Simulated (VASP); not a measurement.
# CdF2 (ha.bB) (Fm-3m) in VASP: a series of runs, part 2 of 2

VASP 6.6.1. Earlier steps stand in the parts before.

### 3 Single point, PBE

This run uses another cell than the first one, of 13.72 Å³/atom, 1.046 times its volume.

INCAR

```
PREC = Accurate
ENCUT = 600
EDIFF = 1E-6
ISMEAR = 0
SIGMA = 0.02
LREAL = False
LASPH = True
NELM = 120
ALGO = Normal
ISIF = 2
LWAVE = False
LCHARG = False
GGA = PE
NBANDS = 20
GGA_COMPAT = False
```

KPOINTS

```
Automatic mesh
0
Gamma
  8 8 8
```

POSCAR

```
CdF2
1.0
    0.0000000000      2.7406998190      2.7406998190
    2.7406998190      0.0000000000      2.7406998190
    2.7406998190      2.7406998190      0.0000000000
Cd F
1 2
Direct
    0.0000000000      0.0000000000      0.0000000000
    0.2500000000      0.2500000000      0.2500000000
    0.7500000000      0.7500000000      0.7500000000
```

Potentials or basis: VASP PAW PBE potentials, release 64 (Cd, F).

Started as:

```bash
> cat potpaw_PBE.64/Cd/POTCAR potpaw_PBE.64/F/POTCAR > POTCAR
> mpirun -np 1 vasp_std > vasp.out
```

OUTCAR:

```text
PREC = Accurate
   ENCUT = 600
   EDIFF = 1E-6
   ISMEAR = 0
   LREAL = False
   LASPH = True
   NELM = 120
   ISIF = 2
   GGA = PE

 ion  position               nearest neighbor table
   1  0.000  0.000  0.000-   3 2.37   3 2.37   3 2.37   2 2.37   3 2.37   2 2.37   2 2.37   2 2.37

   2  0.250  0.250  0.250-   1 2.37   1 2.37   1 2.37   1 2.37
   3  0.750  0.750  0.750-   1 2.37   1 2.37   1 2.37   1 2.37

  LATTYP: Found a face centered cubic cell.
 ALAT       =     5.4813996380

  Lattice vectors:

 A1 = (   0.0000000000,   2.7406998190,   2.7406998190)
 A2 = (   2.7406998190,   0.0000000000,   2.7406998190)
 A3 = (   2.7406998190,   2.7406998190,   0.0000000000)

Analysis of symmetry for initial positions (statically):
=====================================================================
 Subroutine PRICEL returns:
 Original cell was already a primitive cell.

 Routine SETGRP: Setting up the symmetry group for a
 face centered cubic supercell.

 Subroutine GETGRP returns: Found 48 space group operations
 (whereof 48 operations were pure point group operations)
 out of a pool of 48 trial point group operations.

The static configuration has the point symmetry O_h .

Analysis of symmetry for dynamics (positions and initial velocities):
=====================================================================
 Subroutine PRICEL returns:
 Original cell was already a primitive cell.

 Routine SETGRP: Setting up the symmetry group for a
 face centered cubic supercell.

 Subroutine GETGRP returns: Found 48 space group operations
 (whereof 48 operations were pure point group operations)
 out of a pool of 48 trial point group operations.

The dynamic configuration has the point symmetry O_h .

 Subroutine INISYM returns: Found 48 space group operations
 (whereof 48 operations are pure point group operations),
 and found     1 'primitive' translations

----------------------------------------------------------------------------------------

                                     Primitive cell

  volume of cell :      41.1732

  direct lattice vectors                    reciprocal lattice vectors
     0.000000000  2.740699819  2.740699819    -0.182435156  0.182435156  0.182435156
     2.740699819  0.000000000  2.740699819     0.182435156 -0.182435156  0.182435156
     2.740699819  2.740699819  0.000000000     0.182435156  0.182435156 -0.182435156

  length of vectors
     3.875934854  3.875934854  3.875934854     0.315986960  0.315986960  0.315986960

  position of ions in fractional coordinates (direct lattice)
     0.000000000  0.000000000  0.000000000
     0.250000000  0.250000000  0.250000000
     0.750000000  0.750000000  0.750000000

  ion indices of the primitive-cell ions
   primitive index   ion index
                 1           1
                 2           2
                 3           3

----------------------------------------------------------------------------------------

 KPOINTS: Automatic mesh

Automatic generation of k-mesh.
 Grid dimensions read from file:
 generate k-points for:    8    8    8

 Generating k-lattice:

  Cartesian coordinates                     Fractional coordinates (reciprocal lattice)
    -0.022804395  0.022804395  0.022804395     0.125000000  0.000000000  0.000000000
     0.022804395 -0.022804395  0.022804395     0.000000000  0.125000000  0.000000000
     0.022804395  0.022804395 -0.022804395     0.000000000  0.000000000  0.125000000

  Length of vectors
     0.039498370  0.039498370  0.039498370

  Shift w.r.t. Gamma in fractional coordinates (k-lattice)
     0.000000000  0.000000000  0.000000000

 Subroutine IBZKPT returns following result:
 ===========================================

 Found     29 irreducible k-points:

 Following reciprocal coordinates:
            Coordinates               Weight
  0.000000  0.000000  0.000000      1.000000
  0.125000  0.000000  0.000000      8.000000
  0.250000  0.000000  0.000000      8.000000
  0.375000  0.000000  0.000000      8.000000
  0.500000  0.000000  0.000000      4.000000
  0.125000  0.125000  0.000000      6.000000
[... 16 lines left out ...]
  0.500000  0.250000  0.125000     48.000000
 -0.375000  0.250000  0.125000     24.000000
 [... further k-points ...]
   k-points           NKPTS =     29   k-points in BZ     NKDIM =     29   number of bands    NBANDS=     20
   number of dos      NEDOS =    301   number of ions     NIONS =      3
   total plane-waves  NPLWV =  32768
   dimension x,y,z NGX =    32 NGY =   32 NGZ =   32
   dimension x,y,z NGXF=    64 NGYF=   64 NGZF=   64
   ions per type =               1   2
   NGX,Y,Z   is equivalent  to a cutoff of  13.73, 13.73, 13.73 a.u.
   NGXF,Y,Z  is equivalent  to a cutoff of  27.45, 27.45, 27.45 a.u.
 SYSTEM =  unknown system
   PREC   = accura    normal or accurate (medium, high low for compatibility)
   ISTART =      0    job   : 0-new  1-cont  2-samecut
   ICHARG =      2    charge: 1-file 2-atom 10-const
   ISPIN  =      1    spin polarized calculation?
   LNONCOLLINEAR =      F non collinear calculations
   LSORBIT =      F    spin-orbit coupling
   LASPH  =      T    aspherical Exc in radial PAW
   ENCUT  =  600.0 eV  44.10 Ry    6.64 a.u.   7.74  7.74  7.74*2*pi/ulx,y,z
   NELM   =    120;   NELMIN=  2; NELMDL= -5     # of ELM steps
   EDIFF  = 0.1E-05   stopping-criterion for ELM
   LREAL  =      F    real-space projection
   EDIFFG = 0.1E-04   stopping-criterion for IOM
   NSW    =      0    number of steps for IOM
   IBRION =     -1    ionic relax: 0-MD 1-quasi-New 2-CG
   NFREE  =      0    steps in history (QN), initial steepest desc. (CG)
   ISIF   =      2    stress and relaxation
   ISYM   =      2    0-nonsym 1-usesym 2-fastsym
   POTIM  = 0.5000    time-step for ionic-motion
   TEBEG  =    0.0;   TEEND  =   0.0 temperature during run
   PSTRESS=    0.0 pullay stress
   NELECT =      26.0000    total number of electrons
   NUPDOWN=      -1.0000    fix difference up-down
   EMIN   =  10.00;   EMAX   =-10.00  energy-range for DOS
   EFERMI =   0.00;   METHOD = LEGACY
   ISMEAR =     0;   SIGMA  =   0.02  broadening in eV -4-tet -1-fermi 0-gaus
   EFERMI_NEDOS =   21; number of points for ismear=-14 and -15
   IALGO  =     38    algorithm
   IMIX   =      4    mixing-type and parameters
     AMIX     =   0.40;   BMIX     =  1.00
     AMIX_MAG =   1.60;   BMIX_MAG =  1.00
  volume/ion in A,a.u.               =      13.72        92.62
  Fermi-wavevector in a.u.,A,eV,Ry     =   1.404520  2.654157 26.839878  1.972675
  Thomas-Fermi vector in A             =   2.527073
   LORBIT       =      0    0 simple, 1 ext, 2 COOP (PROOUT), +10 PAW based schemes
   GGA     = PE    functional components
   LHFCALC =     F    Hartree Fock is set to
   AEXX    =    0.0000 exact exchange contribution
   IVDW    =     0    specifies the selected vdW correction
   LEPSILON=     F    determine dielectric tensor
   LRPA    =     F    only Hartree local field effects (RPA)
 non-spin polarized calculation
 Gauss-broadening in eV      SIGMA  =   0.02
  energy-cutoff  :      600.00
  volume of cell :       41.17
 maximum number of plane-waves:      1387
   NGX = 15   NGY = 15   NGZ = 15

 number of electron      25.9999991 magnetization

 Free energy of the ion-electron system (eV)
  ---------------------------------------------------
  ext. energy  EPLUGINS =         0.00000000
  ---------------------------------------------------
  free energy    TOTEN  =       -10.90849680 eV

  energy without entropy =      -10.90849680  energy(sigma->0) =      -10.90849680

 E-fermi :  -1.4812     XC(G=0): -10.1342

 val. band max:       -1.6872321154   @ k =  -0.2500   0.5000   0.2500
 cond. band min:       1.2002755425   @ k =   0.0000   0.0000   0.0000
 fundamental gap:      2.8875076579
 Fermi energy:        -1.4811812052

 k-point     1 :       0.0000    0.0000    0.0000
  band No.  band energies     occupation
      1     -22.2204      2.00000
      2     -21.2517      2.00000
      3      -7.1667      2.00000
      4      -7.1667      2.00000
      5      -7.1667      2.00000
      6      -6.1715      2.00000
[... 12 lines left out ...]
     19      17.8390      0.00000
[... 513 lines left out ...]
      4      -6.6861      2.00000
      5      -6.1975      2.00000
      6      -6.1880      2.00000
[... 12 lines left out ...]
     19      16.6544      0.00000
     20      20.1514      0.00000

 [... further k-points ...]

------------------------ aborting loop because EDIFF is reached ----------------------------------------

  FORCE on cell =-STRESS in cart. coord.  units (eV):
  Direction    XX          YY          ZZ          XY          YZ          ZX
  --------------------------------------------------------------------------------------
  -------------------------------------------------------------------------------------
  Total        0.0974326      0.0974326      0.0974326      0.0000000      0.0000000      0.0000000
  in kB        3.7914080      3.7914080      3.7914080      0.0000000      0.0000000      0.0000000
  external PRESSURE =       3.7914080 kB  Pullay stress =       0.0000000 kB

 VOLUME and BASIS-vectors are now :
 -----------------------------------------------------------------------------
  energy-cutoff  :      600.00
  volume of cell :       41.17
      direct lattice vectors                 reciprocal lattice vectors
     0.000000000  2.740699819  2.740699819    -0.182435156  0.182435156  0.182435156
     2.740699819  0.000000000  2.740699819     0.182435156 -0.182435156  0.182435156
     2.740699819  2.740699819  0.000000000     0.182435156  0.182435156 -0.182435156

 POSITION                                       TOTAL-FORCE (eV/Angst)
 -----------------------------------------------------------------------------------
      0.00000      0.00000      0.00000        -0.000000      0.000000     -0.000000
      1.37035      1.37035      1.37035         0.000000     -0.000000     -0.000000
      4.11105      4.11105      4.11105         0.000000      0.000000      0.000000
 -----------------------------------------------------------------------------------
    total drift:                                0.000000     -0.000000      0.000000

  FREE ENERGIE OF THE ION-ELECTRON SYSTEM (eV)
  ---------------------------------------------------
  free  energy   TOTEN  =       -10.9084967965 eV

  energy  without entropy=      -10.9084967965  energy(sigma->0) =      -10.90849680
```

stdout:

```text
POSCAR found type information on POSCAR CdF
 POSCAR found :  2 types and       3 ions
 scaLAPACK will be used
 LDA part: xc-table for (Slater+PW92), standard interpolation
 POSCAR, INCAR and KPOINTS ok, starting setup
 FFT: planning ... GRIDC
 FFT: planning ... GRID_SOFT
 FFT: planning ... GRID
 WAVECAR not read
 entering main loop
```

Run time: 45 s. Hardware: 1 thread of Intel Xeon 8259CL, shared host; peak memory 0.18 GiB.

Results:

| Property | Result |
| --- | --- |
| Free energy | -10.9085 eV |
| Pressure | 0.4 GPa |
| Band gap on the k mesh | 2.89 eV, indirect (least direct gap 3.45 eV) |

Levels at points of the mesh, in eV from the valence-band top:
| k point | band 9 | band 10 | band 11 | band 12 | band 13 | band 14 | band 15 | band 16 | band 17 | band 18 |
| --- | --- | --- | --- | --- | --- | --- | --- | --- | --- | --- |
| (0.00, 0.00, 0.00) | -0.85 | -0.85 | -0.56 | -0.56 | -0.56 | 2.89 | 12.45 | 12.45 | 12.45 | 17.17 |
| (0.50, 0.00, 0.00) | -2.06 | -1.65 | -1.65 | -0.43 | -0.43 | 6.79 | 8.98 | 14.05 | 14.05 | 17.82 |
| (0.50, 0.50, 0.00) | -2.69 | -2.69 | -0.41 | -0.08 | -0.08 | 7.58 | 9.37 | 11.81 | 13.82 | 13.82 |

### 4 Single point, PBE

This run uses another cell than the first one, of 13.72 Å³/atom, 1.046 times its volume.

INCAR

```
SYSTEM = CdF2
  ALGO = Normal
  EDIFF = 1E-6
  ENCUT = 600
  GGA = PE
  GGA_COMPAT = .False.
  ISIF = 2
  ISMEAR = 0
  LASPH = .True.
  LCHARG = .False.
  LREAL = .False.
  LWAVE = .False.
  NBANDS = 20
  NELM = 120
  PREC = Accurate
  SIGMA = 0.02
```

KPOINTS

```
k-points
0
Gamma
  8 8 8
  0 0 0
```

POSCAR is that of step 3.

Potentials or basis: VASP PAW PBE potentials, release 64 (Cd, F).

Started as:

```bash
> cat potpaw_PBE.64/Cd/POTCAR potpaw_PBE.64/F/POTCAR > POTCAR
> mpirun -np 1 vasp_std > vasp.out
```

OUTCAR:

```text
SYSTEM = CdF2
   EDIFF = 1E-6
   ENCUT = 600
   GGA = PE
   ISIF = 2
   ISMEAR = 0
   LASPH = .True.
   LREAL = .False.
   NELM = 120
   PREC = Accurate

 ion  position               nearest neighbor table
   1  0.000  0.000  0.000-   3 2.37   3 2.37   3 2.37   2 2.37   3 2.37   2 2.37   2 2.37   2 2.37

   2  0.250  0.250  0.250-   1 2.37   1 2.37   1 2.37   1 2.37
   3  0.750  0.750  0.750-   1 2.37   1 2.37   1 2.37   1 2.37

  LATTYP: Found a face centered cubic cell.
 ALAT       =     5.4813996380
[... 745 lines left out ...]

  FORCE on cell =-STRESS in cart. coord.  units (eV):
  Direction    XX          YY          ZZ          XY          YZ          ZX
  --------------------------------------------------------------------------------------
  -------------------------------------------------------------------------------------
  Total        0.0974326      0.0974326      0.0974326      0.0000000      0.0000000      0.0000000
  in kB        3.7914080      3.7914080      3.7914080      0.0000000      0.0000000      0.0000000
  external PRESSURE =       3.7914080 kB  Pullay stress =       0.0000000 kB

 VOLUME and BASIS-vectors are now :
 -----------------------------------------------------------------------------
  energy-cutoff  :      600.00
  volume of cell :       41.17
      direct lattice vectors                 reciprocal lattice vectors
     0.000000000  2.740699819  2.740699819    -0.182435156  0.182435156  0.182435156
     2.740699819  0.000000000  2.740699819     0.182435156 -0.182435156  0.182435156
     2.740699819  2.740699819  0.000000000     0.182435156  0.182435156 -0.182435156

 POSITION                                       TOTAL-FORCE (eV/Angst)
 -----------------------------------------------------------------------------------
      0.00000      0.00000      0.00000        -0.000000      0.000000     -0.000000
      1.37035      1.37035      1.37035         0.000000     -0.000000     -0.000000
      4.11105      4.11105      4.11105         0.000000      0.000000      0.000000
 -----------------------------------------------------------------------------------
    total drift:                                0.000000     -0.000000      0.000000

  FREE ENERGIE OF THE ION-ELECTRON SYSTEM (eV)
  ---------------------------------------------------
  free  energy   TOTEN  =       -10.9084967965 eV

  energy  without entropy=      -10.9084967965  energy(sigma->0) =      -10.90849680
```

It took 42 s on 1 thread of Intel Xeon 8259CL, shared host; peak memory 0.18 GiB.

Results:

```
Free energy            : -10.9085 eV
Pressure               : 0.4 GPa
Band gap on the k mesh : 2.89 eV, indirect (least direct gap 3.45 eV)
```
